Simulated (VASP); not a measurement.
# Al (Pm-3m) in VASP: notebook

Al is run at these levels: PBE; tasks: single point.

Everything below comes from runs of VASP 6.6.1. Logs are shortened: lines on timing, memory, paths and dates and some standing lists are left out, and cuts for length are marked.

## (1) The cell of the first run

The structure is cubic, space group Pm-3m (No. 221). The conventional cell has a = 2.698 Å, b = 2.698 Å, c = 2.698 Å, α = 90.00°, β = 90.00°, γ = 90.00°. Within 3.6 Å of Al (site symmetry m-3m) lie 6 Al at 2.70 Å.

## (2) Single point, PBE (volume scaled by 0.975)

INCAR

```
SYSTEM = Al
PREC = Accurate
ENCUT = 520
EDIFF = 1E-6
ISMEAR = -1
SIGMA = 0.05
LREAL = .FALSE.
LASPH = .TRUE.
NELM = 80
ALGO = Normal
ISIF = 2
LWAVE = .FALSE.
LCHARG = .FALSE.
GGA = PE
NBANDS = 8
```

KPOINTS

```
Automatic mesh
0
G
  15 15 15
  0 0 0
```

POSCAR

```
Al
1.0
    2.6979505598      0.0000000000      0.0000000000
    0.0000000000      2.6979505598      0.0000000000
    0.0000000000      0.0000000000      2.6979505598
Al
1
Direct
    0.0000000000      0.0000000000      0.0000000000
```

Potentials or basis: VASP PAW PBE potentials, release 64 (Al).

The run is started by

```sh
$ cat potpaw_PBE.64/Al/POTCAR > POTCAR
$ mpirun -np 1 vasp_std > vasp.out
```

OUTCAR:

```text
SYSTEM = Al
   PREC = Accurate
   ENCUT = 520
   EDIFF = 1E-6
   ISMEAR = -1
   LREAL = .FALSE.
   LASPH = .TRUE.
   NELM = 80
   ISIF = 2
   GGA = PE

 ion  position               nearest neighbor table
   1  0.000  0.000  0.000-

  LATTYP: Found a simple cubic cell.
 ALAT       =     2.6979505598

  Lattice vectors:

 A1 = (   2.6979505598,   0.0000000000,   0.0000000000)
 A2 = (   0.0000000000,   2.6979505598,   0.0000000000)
 A3 = (   0.0000000000,   0.0000000000,   2.6979505598)

Analysis of symmetry for initial positions (statically):
=====================================================================
 Subroutine PRICEL returns:
 Original cell was already a primitive cell.

 Routine SETGRP: Setting up the symmetry group for a
 simple cubic supercell.

 Subroutine GETGRP returns: Found 48 space group operations
 (whereof 48 operations were pure point group operations)
 out of a pool of 48 trial point group operations.

The static configuration has the point symmetry O_h .

Analysis of symmetry for dynamics (positions and initial velocities):
=====================================================================
 Subroutine PRICEL returns:
 Original cell was already a primitive cell.

 Routine SETGRP: Setting up the symmetry group for a
 simple cubic supercell.

 Subroutine GETGRP returns: Found 48 space group operations
 (whereof 48 operations were pure point group operations)
 out of a pool of 48 trial point group operations.

The dynamic configuration has the point symmetry O_h .

 Subroutine INISYM returns: Found 48 space group operations
 (whereof 48 operations are pure point group operations),
 and found     1 'primitive' translations

----------------------------------------------------------------------------------------

                                     Primitive cell

  volume of cell :      19.6382

  direct lattice vectors                    reciprocal lattice vectors
     2.697950560  0.000000000  0.000000000     0.370651714  0.000000000  0.000000000
     0.000000000  2.697950560  0.000000000     0.000000000  0.370651714  0.000000000
     0.000000000  0.000000000  2.697950560     0.000000000  0.000000000  0.370651714

  length of vectors
     2.697950560  2.697950560  2.697950560     0.370651714  0.370651714  0.370651714

  position of ions in fractional coordinates (direct lattice)
     0.000000000  0.000000000  0.000000000
[... 75 lines left out ...]
   NELM   =     80;   NELMIN=  2; NELMDL= -5     # of ELM steps
   EDIFF  = 0.1E-05   stopping-criterion for ELM
   LREAL  =      F    real-space projection
   EDIFFG = 0.1E-04   stopping-criterion for IOM
   NSW    =      0    number of steps for IOM
   IBRION =     -1    ionic relax: 0-MD 1-quasi-New 2-CG
   NFREE  =      0    steps in history (QN), initial steepest desc. (CG)
   ISIF   =      2    stress and relaxation
   ISYM   =      2    0-nonsym 1-usesym 2-fastsym
   POTIM  = 0.5000    time-step for ionic-motion
   TEBEG  =    0.0;   TEEND  =   0.0 temperature during run
   PSTRESS=    0.0 pullay stress
   NELECT =       3.0000    total number of electrons
   NUPDOWN=      -1.0000    fix difference up-down
   EMIN   =  10.00;   EMAX   =-10.00  energy-range for DOS
   EFERMI =   0.00;   METHOD = LEGACY
   ISMEAR =    -1;   SIGMA  =   0.05  broadening in eV -4-tet -1-fermi 0-gaus
   EFERMI_NEDOS =   21; number of points for ismear=-14 and -15
   IALGO  =     38    algorithm
   IMIX   =      4    mixing-type and parameters
     AMIX     =   0.40;   BMIX     =  1.00
     AMIX_MAG =   1.60;   BMIX_MAG =  1.00
  volume/ion in A,a.u.               =      19.64       132.53
  Fermi-wavevector in a.u.,A,eV,Ry     =   0.875148  1.653789 10.420473  0.765883
  Thomas-Fermi vector in A             =   1.994778
   LORBIT       =      0    0 simple, 1 ext, 2 COOP (PROOUT), +10 PAW based schemes
   GGA     = PE    functional components
   LHFCALC =     F    Hartree Fock is set to
   AEXX    =    0.0000 exact exchange contribution
   IVDW    =     0    specifies the selected vdW correction
   LEPSILON=     F    determine dielectric tensor
   LRPA    =     F    only Hartree local field effects (RPA)
 non-spin polarized calculation
  energy-cutoff  :      520.00
  volume of cell :       19.64
 maximum number of plane-waves:       540
   NGX = 11   NGY = 11   NGZ = 11

 number of electron       3.0000000 magnetization

 Free energy of the ion-electron system (eV)
  ---------------------------------------------------
  ext. energy  EPLUGINS =         0.00000000
  ---------------------------------------------------
  free energy    TOTEN  =        -3.37684694 eV

  energy without entropy =       -3.37408655  energy(sigma->0) =       -3.37546674

 E-fermi :   5.8555     XC(G=0):  -9.5145

 val. band max:        5.7981566224   @ k =   0.4667   0.4667   0.2667
 cond. band min:       5.9300065270   @ k =   0.4000   0.2667   0.2667
 fundamental gap:      0.1318499045
 Fermi energy:         5.8554537700

 k-point     1 :       0.0000    0.0000    0.0000
  band No.  band energies     occupation
      1      -3.8187      2.00000
      2      13.9382      0.00000
      3      13.9382      0.00000
      4      15.2043      0.00000
      5      15.2043      0.00000
      6      15.2043      0.00000
      7      21.5861      0.00000
      8      30.1965      0.00000
[... 243 lines left out ...]
 k-point    24 :       0.3333    0.2000    0.0000
  band No.  band energies     occupation
      1      -0.8191      2.00000
      2       5.6450      1.97074
      3      10.7371      0.00000
      4      16.7230      0.00000
      5      17.7214      0.00000
      6      20.0453      0.00000
      7      23.5390      0.00000
      8      24.8668      0.00000

 [... further k-points ...]

------------------------ aborting loop because EDIFF is reached ----------------------------------------

  FORCE on cell =-STRESS in cart. coord.  units (eV):
  Direction    XX          YY          ZZ          XY          YZ          ZX
  --------------------------------------------------------------------------------------
  -------------------------------------------------------------------------------------
  Total        0.1926958      0.1926958      0.1926958     -0.0000000      0.0000000     -0.0000000
  in kB       15.7210244     15.7210244     15.7210244     -0.0000000      0.0000000     -0.0000000
  external PRESSURE =      15.7210244 kB  Pullay stress =       0.0000000 kB

 VOLUME and BASIS-vectors are now :
 -----------------------------------------------------------------------------
  energy-cutoff  :      520.00
  volume of cell :       19.64
      direct lattice vectors                 reciprocal lattice vectors
     2.697950560  0.000000000  0.000000000     0.370651714  0.000000000  0.000000000
     0.000000000  2.697950560  0.000000000     0.000000000  0.370651714  0.000000000
     0.000000000  0.000000000  2.697950560     0.000000000  0.000000000  0.370651714

 POSITION                                       TOTAL-FORCE (eV/Angst)
 -----------------------------------------------------------------------------------
      0.00000      0.00000      0.00000         0.000000      0.000000      0.000000
 -----------------------------------------------------------------------------------
    total drift:                                0.000000      0.000000      0.000000

  FREE ENERGIE OF THE ION-ELECTRON SYSTEM (eV)
  ---------------------------------------------------
  free  energy   TOTEN  =        -3.3768469402 eV

  energy  without entropy=       -3.3740865463  energy(sigma->0) =       -3.37546674
```

OSZICAR:

```text
N       E                     dE             d eps       ncg     rms          rms(c)
DAV:   1    -0.200317434909E+01   -0.20032E+01   -0.82200E+02  1928   0.200E+02
DAV:   2    -0.337494324868E+01   -0.13718E+01   -0.13247E+01  2432   0.175E+01
DAV:   3    -0.338372562188E+01   -0.87824E-02   -0.87763E-02  2464   0.161E+00
DAV:   4    -0.338376267195E+01   -0.37050E-04   -0.37049E-04  2720   0.921E-02
DAV:   5    -0.338376283287E+01   -0.16092E-06   -0.16103E-06  2544   0.395E-03    0.104E+00
DAV:   6    -0.337964491939E+01    0.41179E-02   -0.19722E-03  2336   0.171E-01    0.608E-01
DAV:   7    -0.337683623738E+01    0.28087E-02   -0.50923E-03  2336   0.269E-01    0.979E-02
DAV:   8    -0.337684732733E+01   -0.11090E-04   -0.39113E-05  2872   0.404E-02    0.112E-02
DAV:   9    -0.337684694020E+01    0.38714E-06   -0.69290E-07  2304   0.344E-03
   1 F= -.33768469E+01 E0= -.33754667E+01  d E =-.276039E-02
```

Wall time 3.8 s (1 thread of Intel Xeon 6975P-C (Granite Rapids), shared host); peak memory 0.12 GiB.

What came out:

* Free energy: -3.3768 eV
* Pressure: 1.6 GPa

## (3) Single point, PBE (volume scaled by 1.025)

INCAR

```
SYSTEM = Al
PREC     = Accurate       ! precision mode
ENCUT    = 520            ! plane-wave cutoff, eV
EDIFF    = 1E-7           ! SCF threshold, eV
ISMEAR   = -1             ! smearing method
SIGMA    = 0.05           ! smearing width, eV
LREAL    = .False.        ! projectors in reciprocal space
LASPH    = .True.         ! aspherical terms in the spheres
NELM     = 100            ! most SCF steps
ALGO     = Normal         ! electronic algorithm
ISIF     = 2              ! what is computed and relaxed
LWAVE    = .False.        ! write WAVECAR
LCHARG   = .True.         ! write CHGCAR
GGA      = PE             ! functional
LELF     = .True.         ! ELF
LVHAR    = .True.       
NBANDS   = 8              ! bands
```

KPOINTS

```
Automatic mesh
0
Gamma
  15 15 15
  0 0 0
```

POSCAR

```
Al
1.0
    2.7433027372      0.0000000000      0.0000000000
    0.0000000000      2.7433027372      0.0000000000
    0.0000000000      0.0000000000      2.7433027372
Al
1
Direct
    0.0000000000      0.0000000000      0.0000000000
```

Potentials or basis: VASP PAW PBE potentials, release 64 (Al).

The run is started by

```sh
$ cat potpaw_PBE.64/Al/POTCAR > POTCAR
$ mpirun -np 1 vasp_std > vasp.out
```

OUTCAR:

```text
SYSTEM = Al
   PREC = Accurate
   ENCUT = 520
   EDIFF = 1E-7
   ISMEAR = -1
   LREAL = .False.
   LASPH = .True.
   NELM = 100
   ISIF = 2
   GGA = PE

 ion  position               nearest neighbor table
   1  0.000  0.000  0.000-

  LATTYP: Found a simple cubic cell.
 ALAT       =     2.7433027372

  Lattice vectors:

 A1 = (   2.7433027372,   0.0000000000,   0.0000000000)
 A2 = (   0.0000000000,   2.7433027372,   0.0000000000)
 A3 = (   0.0000000000,   0.0000000000,   2.7433027372)

Analysis of symmetry for initial positions (statically):
=====================================================================
 Subroutine PRICEL returns:
 Original cell was already a primitive cell.

 Routine SETGRP: Setting up the symmetry group for a
 simple cubic supercell.

 Subroutine GETGRP returns: Found 48 space group operations
 (whereof 48 operations were pure point group operations)
 out of a pool of 48 trial point group operations.

The static configuration has the point symmetry O_h .

Analysis of symmetry for dynamics (positions and initial velocities):
=====================================================================
 Subroutine PRICEL returns:
 Original cell was already a primitive cell.

 Routine SETGRP: Setting up the symmetry group for a
 simple cubic supercell.

 Subroutine GETGRP returns: Found 48 space group operations
 (whereof 48 operations were pure point group operations)
 out of a pool of 48 trial point group operations.

The dynamic configuration has the point symmetry O_h .

 Subroutine INISYM returns: Found 48 space group operations
 (whereof 48 operations are pure point group operations),
 and found     1 'primitive' translations

----------------------------------------------------------------------------------------

                                     Primitive cell
[... 107 lines left out ...]
   IMIX   =      4    mixing-type and parameters
     AMIX     =   0.40;   BMIX     =  1.00
     AMIX_MAG =   1.60;   BMIX_MAG =  1.00
  volume/ion in A,a.u.               =      20.65       139.32
  Fermi-wavevector in a.u.,A,eV,Ry     =   0.860680  1.626449 10.078779  0.740769
  Thomas-Fermi vector in A             =   1.978220
   LORBIT       =      0    0 simple, 1 ext, 2 COOP (PROOUT), +10 PAW based schemes
   GGA     = PE    functional components
   LHFCALC =     F    Hartree Fock is set to
   AEXX    =    0.0000 exact exchange contribution
   IVDW    =     0    specifies the selected vdW correction
   LEPSILON=     F    determine dielectric tensor
   LRPA    =     F    only Hartree local field effects (RPA)
 non-spin polarized calculation
  energy-cutoff  :      520.00
  volume of cell :       20.65
 maximum number of plane-waves:       587
   NGX = 11   NGY = 11   NGZ = 11

 number of electron       3.0000000 magnetization

 Free energy of the ion-electron system (eV)
  ---------------------------------------------------
  ext. energy  EPLUGINS =         0.00000000
  ---------------------------------------------------
  free energy    TOTEN  =        -3.37725215 eV

  energy without entropy =       -3.37450304  energy(sigma->0) =       -3.37587759

 E-fermi :   5.4197     XC(G=0):  -9.3401

 val. band max:        5.3513150201   @ k =   0.4000   0.4000   0.0667
 cond. band min:       5.4977314755   @ k =   0.4000   0.2667   0.2667
 fundamental gap:      0.1464164554
 Fermi energy:         5.4196968777

 k-point     1 :       0.0000    0.0000    0.0000
  band No.  band energies     occupation
      1      -3.9652      2.00000
      2      13.3817      0.00000
      3      13.3817      0.00000
      4      14.3978      0.00000
      5      14.3978      0.00000
      6      14.3978      0.00000
      7      20.5339      0.00000
      8      29.0550      0.00000
[... 243 lines left out ...]
 k-point    24 :       0.3333    0.2000    0.0000
  band No.  band energies     occupation
      1      -1.0706      2.00000
      2       5.2233      1.96142
      3      10.1422      0.00000
      4      16.0339      0.00000
      5      16.8310      0.00000
      6      19.1442      0.00000
      7      22.5928      0.00000
      8      23.8744      0.00000

 [... further k-points ...]

------------------------ aborting loop because EDIFF is reached ----------------------------------------

  FORCE on cell =-STRESS in cart. coord.  units (eV):
  Direction    XX          YY          ZZ          XY          YZ          ZX
  --------------------------------------------------------------------------------------
  -------------------------------------------------------------------------------------
  Total       -0.1702791     -0.1702791     -0.1702791      0.0000000      0.0000000     -0.0000000
  in kB      -13.2144969    -13.2144969    -13.2144969      0.0000000      0.0000000     -0.0000000
  external PRESSURE =     -13.2144969 kB  Pullay stress =       0.0000000 kB

 VOLUME and BASIS-vectors are now :
 -----------------------------------------------------------------------------
  energy-cutoff  :      520.00
  volume of cell :       20.65
      direct lattice vectors                 reciprocal lattice vectors
     2.743302737  0.000000000  0.000000000     0.364524114  0.000000000  0.000000000
     0.000000000  2.743302737  0.000000000     0.000000000  0.364524114  0.000000000
     0.000000000  0.000000000  2.743302737     0.000000000  0.000000000  0.364524114

 POSITION                                       TOTAL-FORCE (eV/Angst)
 -----------------------------------------------------------------------------------
      0.00000      0.00000      0.00000         0.000000      0.000000      0.000000
 -----------------------------------------------------------------------------------
    total drift:                               -0.000000      0.000000      0.000000

  FREE ENERGIE OF THE ION-ELECTRON SYSTEM (eV)
  ---------------------------------------------------
  free  energy   TOTEN  =        -3.3772521485 eV

  energy  without entropy=       -3.3745030391  energy(sigma->0) =       -3.37587759
```

OSZICAR:

```text
N       E                     dE             d eps       ncg     rms          rms(c)
DAV:   1    -0.209988557016E+01   -0.20999E+01   -0.83024E+02  1936   0.205E+02
DAV:   2    -0.337587974268E+01   -0.12760E+01   -0.12071E+01  2696   0.170E+01
DAV:   3    -0.338383273444E+01   -0.79530E-02   -0.79498E-02  2424   0.145E+00
DAV:   4    -0.338386478252E+01   -0.32048E-04   -0.32049E-04  2800   0.811E-02
DAV:   5    -0.338386495815E+01   -0.17563E-06   -0.17581E-06  2528   0.381E-03    0.976E-01
DAV:   6    -0.337992686646E+01    0.39381E-02   -0.21912E-03  2288   0.181E-01    0.572E-01
DAV:   7    -0.337724203226E+01    0.26848E-02   -0.56188E-03  2312   0.283E-01    0.940E-02
DAV:   8    -0.337725293831E+01   -0.10906E-04   -0.43897E-05  2768   0.421E-02    0.640E-03
DAV:   9    -0.337725270496E+01    0.23335E-06   -0.62451E-07  2456   0.332E-03    0.111E-03
DAV:  10    -0.337725216691E+01    0.53805E-06   -0.27482E-08  2608   0.931E-04    0.652E-04
DAV:  11    -0.337725214848E+01    0.18435E-07   -0.29073E-10  1440   0.972E-05
   1 F= -.33772521E+01 E0= -.33758776E+01  d E =-.274911E-02
```

Run time: 5 s. Hardware: 1 thread of Intel Xeon 6975P-C (Granite Rapids), shared host; peak memory 0.12 GiB.

Results:

- Free energy: -3.3773 eV
- Pressure: -1.3 GPa

Levels at points of the mesh, in eV from the Fermi level:
```csv
k point,band 1,band 2,band 3,band 4,band 5
"(0.00, 0.00, 0.00)",-9.38,7.96,7.96,8.98,8.98
```
